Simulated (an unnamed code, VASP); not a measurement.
## La2O3 in VASP and in the unnamed code

File POSCAR:

```
La2O3
1.0
    3.9351015410      0.0000000000      0.0000000000
   -1.9675507705      3.4078979010      0.0000000000
    0.0000000000      0.0000000000      6.1262271606
La O
2 3
Direct
    0.6666666667      0.3333333333      0.7538431652
    0.3333333333      0.6666666667      0.2461568348
    0.6666666667      0.3333333333      0.3538862904
    0.3333333333      0.6666666667      0.6461137096
    0.0000000000      0.0000000000      0.0000000000
```

INCAR.step1

```
SYSTEM = La2O3
PREC = Accurate ; ENCUT = 520
EDIFF = 1E-5 ; ISMEAR = 0
SIGMA = 0.01 ; LREAL = .False.
LASPH = .True. ; NELM = 200
ALGO = Normal ; ISIF = 2
LWAVE = .True. ; LCHARG = .False.
GGA = PE ; NBANDS = 28
GGA_COMPAT = .False. ; LMAXMIX = 6
KPAR = 4
```

Contents of INCAR.step2:

```
SYSTEM = La2O3
PREC = Accurate ; ENCUT = 520
EDIFF = 1E-6 ; ISMEAR = 0
SIGMA = 0.01 ; LREAL = .False.
LASPH = .True. ; NELM = 200
ALGO = Normal ; ISIF = 2
LWAVE = .False. ; LCHARG = .False.
GGA = PE ; LHFCALC = .True.
HFSCREEN = 0.2079 ; PRECFOCK = Normal
ISTART = 1 ; NBANDS = 28
GGA_COMPAT = .False. ; LMAXMIX = 6
KPAR = 4
```

Contents of KPOINTS:

```
Automatic mesh
0
Gamma
  6 6 2
  0 0 0
```

Input for the unnamed code:

```yaml
crystal:
  lattice:
    - [3.935101541, 0.0, 0.0]
    - [-1.9675507705, 3.407897901, 0.0]
    - [0.0, 0.0, 6.1262271606]
  atoms:
    - { symbol: La, position: [0.6666666667, 0.3333333333, 0.7538431652] }
    - { symbol: La, position: [0.3333333333, 0.6666666667, 0.2461568348] }
    - { symbol: O, position: [0.6666666667, 0.3333333333, 0.3538862904] }
    - { symbol: O, position: [0.3333333333, 0.6666666667, 0.6461137096] }
    - { symbol: O, position: [0.0, 0.0, 0.0] }
kpoints:
  mp_grid: { grid: [6, 6, 2] }
  band_path:
    path:
      - [0.0, 0.0, 0.0]
      - [0.5, 0.0, 0.0]
      - [0.3333333333, 0.3333333333, 0.0]
      - [0.0, 0.0, 0.5]
      - [0.5, 0.0, 0.5]
      - [0.3333333333, 0.3333333333, 0.5]
      - [0.0, 0.5, 0.5]
      - [0.0, 0.5, 0.0]
    npoints: 1
hamiltonian:
  xc: hse06
scf:
  occupations: { method: fixed }
  n_extra_bands: 5
output:
  forces: true
  stress: true
  eigenvalues: true
```

Alike in both runs: task single point; functional HSE06; k mesh 6 × 6 × 2; no spin polarisation.

```csv
,VASP,unnamed code
version,VASP 6.6.1,unnamed code
potentials or method,"VASP PAW PBE potentials, release 64 (La, O)","plane waves, PAW"
plane-wave cutoff (eV),520,420
occupations,"gaussian, width 0.01 eV",fixed
valence electrons in the cell,40,40
```

The unnamed code gave:

* gap on the k mesh at the Fermi level (eV): 5.29
* pressure (GPa): -1.2
* traceless stress, the component that is largest in VASP (GPa): 0.59
* rms of the force components (eV/Å): 0.070

Q: Estimate VASP's values.

A: gap on the k mesh at the Fermi level (eV): 5.29; pressure (GPa): -1.5; traceless stress, the component that is largest in VASP (GPa): 0.60; rms of the force components (eV/Å): 0.074.

Atom by atom the forces differ by 0.004 eV/Å (rms over components). The unnamed code's warnings: stress exchange threshold loose, stress scf threshold loose.

The k mesh is coarse, so the values compare programs but aren't converged. Neither program's run includes spin-orbit coupling.

Time and hardware:

- unnamed code: 154 s of wall time on 4 threads of an AMD EPYC (Zen 3), started by `dft run input.yaml --threads 4 --pin off --max-ram 4608MiB --backend cpu --events-out ev --progress --plain --runs-dir out`.

Each run was timed once on a host shared with other jobs, which can slow it. A run may also have computed things that aren't shown. The unnamed code was a development build.
